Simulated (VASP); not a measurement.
Write the native input for VASP 6.6.1 that does the following.

```
Task                   : relaxation of cell and atoms
Functional             : PBE
Potentials or basis    : VASP PAW PBE potentials, release 64 (Cl)
Cutoff                 : 500 eV
k mesh                 : 16 × 16 × 16
Occupations            : fermi-dirac, width 0.05 eV
Spin                   : no spin polarisation
Target pressure        : 11 GPa
Dipole correction      : no
Further INCAR settings : ALGO = Normal; EDIFF = 1e-07; IBRION = 2; EDIFFG = -0.005; NSW = 32; ISIF = 3
```

The structure of Cl lies in POSCAR:

```
Cl
1.0
    0.0000000000      2.0505866996      2.0505866996
    2.0505866996      0.0000000000      2.0505866996
    2.0505866996      2.0505866996      0.0000000000
Cl
1
Direct
    0.0000000000      0.0000000000      0.0000000000
```

The input as run:

INCAR

```
SYSTEM = Cl
PREC = Accurate
ENCUT = 500
EDIFF = 1E-7
ISMEAR = -1
SIGMA = 0.05
LREAL = .False.
LASPH = .True.
NELM = 120
ALGO = Normal
ISIF = 3
LWAVE = .False.
LCHARG = .False.
GGA = PE
IBRION = 2
NSW = 32
EDIFFG = -0.005
PSTRESS = 110.0
GGA_COMPAT = .False.
NELMIN = 4
```

KPOINTS

```
regular mesh
0
Gamma
  16 16 16
  0 0 0
```

Potentials or basis: VASP PAW PBE potentials, release 64 (Cl).

The run is started by

```sh
$ cat potpaw_PBE.64/Cl/POTCAR > POTCAR
$ mpirun -np 1 vasp_std > vasp.out
```

It gave:

The relaxed volume is 17.20 Å³/atom and the relaxed cell is a = 2.898 Å, b = 2.898 Å, c = 2.898 Å, α = 60.00°, β = 60.00°, γ = 60.00°. The space group after relaxing (to 0.1 Å) is Fm-3m (No. 225), the energy change on relaxing (the run minimises the enthalpy) is +2.9 meV/atom and the ionic steps are 3. The pressure after relaxing is 11.0 GPa and the band gap on the k mesh is zero (an odd number of electrons rules out a gap without spin polarisation).

Caveat: the cell is relaxed towards a set pressure, so the run minimises the enthalpy, not the energy; an odd number of electrons without spin polarisation forces a metal; a magnetic or distorted state may lie lower.

It took 18 s on 1 thread of Intel Xeon 8481C, on a shared host, peak memory 0.14 GiB.
